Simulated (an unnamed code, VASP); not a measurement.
# Be3C2 in VASP and in the unnamed code

```xyz
5
Lattice="1.5320 0.8845 4.2471 -1.5320 0.8845 4.2471 0.0000 -1.7690 4.2471" Properties=species:S:1:pos:R:3 pbc="T T T"
Be    0.0000    0.0000    0.0000
Be    0.0000    0.0000    2.9943
Be    0.0000    0.0000    9.7469
C     0.0000    0.0000    5.4555
C     0.0000    0.0000    7.2857
```

Alike in both runs: functional r2SCAN; k mesh 12 × 12 × 12; occupations gaussian, width 0.02 eV; no spin polarisation.

The unnamed code relaxed the structure, and its values are those at the end. VASP's run is a single point on that final structure, the one shown.

|  | VASP | unnamed code |
| --- | --- | --- |
| version | VASP 6.6.1 | unnamed code |
| potentials or method | VASP PAW PBE potentials, release 64 (Be, C) | scalar-relativistic, plane waves, PAW |
| plane-wave cutoff (eV) | 520 | 500 |
| valence electrons in the cell | 14 | 14 |

|  | VASP | unnamed code | unnamed code less VASP |
| --- | --- | --- | --- |
| gap on the k mesh at the Fermi level (eV) | 0.53 | 0.51 | -0.020 |
| least direct gap on the mesh (eV) | 0.58 | 0.57 | -0.011 |
| pressure (GPa) | 0.4 | 0.0 | -0.39 |
| rms of the force components (eV/Å) | 0.008 | 0.001 | -0.0073 |

VASP's potentials were made for PBE, not for r2SCAN. With one functional, cell and mesh, what is left measures potentials, basis and numerics.

How long it took:

|  | VASP | unnamed code |
| --- | --- | --- |
| wall time | not given | 33 s |
| run on | 1 core | 1 thread |
| processor | Intel Xeon Platinum 8259CL (Skylake/Cascade Lake) | Arm Neoverse V2 |
| launch command | `mpirun -np 1 vasp_std > vasp.out` | `dft run input.yaml --threads 1 --pin off --max-ram 2560MiB --backend cpu --events-out ev --progress --plain --runs-dir out` |

Each run was timed once on a shared host, so it is rough. The unnamed code's time covers its whole relaxation, of 4 steps. The unnamed code was a development build. These times show the scale of the cost.
